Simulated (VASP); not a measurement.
BiN, 2 atoms in the cell. Symmetry: Pm-3m, No. 221, cubic system. The conventional cell has a = 3.070 Å, b = 3.070 Å, c = 3.070 Å, α = 90.00°, β = 90.00°, γ = 90.00°. Within 3.5 Å of Bi (site symmetry m-3m) lie 8 N at 2.66 Å and 6 Bi at 3.07 Å. N (site symmetry m-3m) has 8 Bi at 2.66 Å and 6 N at 3.07 Å within 3.5 Å. 

- Program: VASP 6.6.1
- Task: single point
- Functional: PBEsol
- Potentials or basis: VASP PAW PBE potentials, release 64 (Bi_d, N)
- Cutoff: 600 eV
- k mesh: 14 × 14 × 14
- Occupations: fermi-dirac, width 0.15 eV
- Spin: no spin polarisation
- Dipole correction: no
- Further INCAR settings: ALGO = Normal; EDIFF = 1e-06; NBANDS = 17

Potentials or basis: VASP PAW PBE potentials, release 64 (Bi_d, N).

Command:

```sh
$ cat potpaw_PBE.64/Bi_d/POTCAR potpaw_PBE.64/N/POTCAR > POTCAR
$ mpirun -np 1 vasp_std > vasp.out
```

Hardware: 1 thread of Intel Xeon 8259CL (shared host).

Question: How long does it take, and how much memory?

Answer: Run time: 110 s on 1 thread of Intel Xeon 8259CL, with other jobs on the host, peak memory 0.21 GiB. Counts: scf iterations 14, k points 120.
